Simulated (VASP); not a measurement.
A run of VASP 6.6.1:

The input INCAR:

```
SYSTEM = AlN
  PREC = Accurate
  ENCUT = 600
  EDIFF = 1E-6
  ISMEAR = 0
  SIGMA = 0.02
  LREAL = .False.
  LASPH = .True.
  NELM = 120
  ALGO = Normal
  ISIF = 2
  LWAVE = .False.
  LCHARG = .False.
  NBANDS = 16
  GGA_COMPAT = .False.
```

Contents of KPOINTS:

```
Automatic mesh
0
Gamma
  9 9 6
  0 0 0
```

POSCAR

```
AlN
1.0
    3.0886169132      0.0000000000      0.0000000000
   -1.5443084566      2.6748207094      0.0000000000
    0.0000000000      0.0000000000      4.9431887045
Al N
2 2
Direct
    0.6666666667      0.3333333333      0.4990092647
    0.3333333333      0.6666666667      0.9990092647
    0.6666666667      0.3333333333      0.8809907353
    0.3333333333      0.6666666667      0.3809907353
```

Potentials or basis: VASP PAW LDA potentials, release 64 (Al, N).

Command:

```sh
$ cat potpaw_LDA.64/Al/POTCAR potpaw_LDA.64/N/POTCAR > POTCAR
$ mpirun -np 1 vasp_std > vasp.out
```

Hardware: 1 thread of Intel Xeon 8481C, on a shared host.

**Question.** Estimate the wall time of this run.

**Answer.** It took 25 s on 1 thread of Intel Xeon 8481C (shared host), peak memory 0.16 GiB. Counts: scf iterations 12, k points 48.
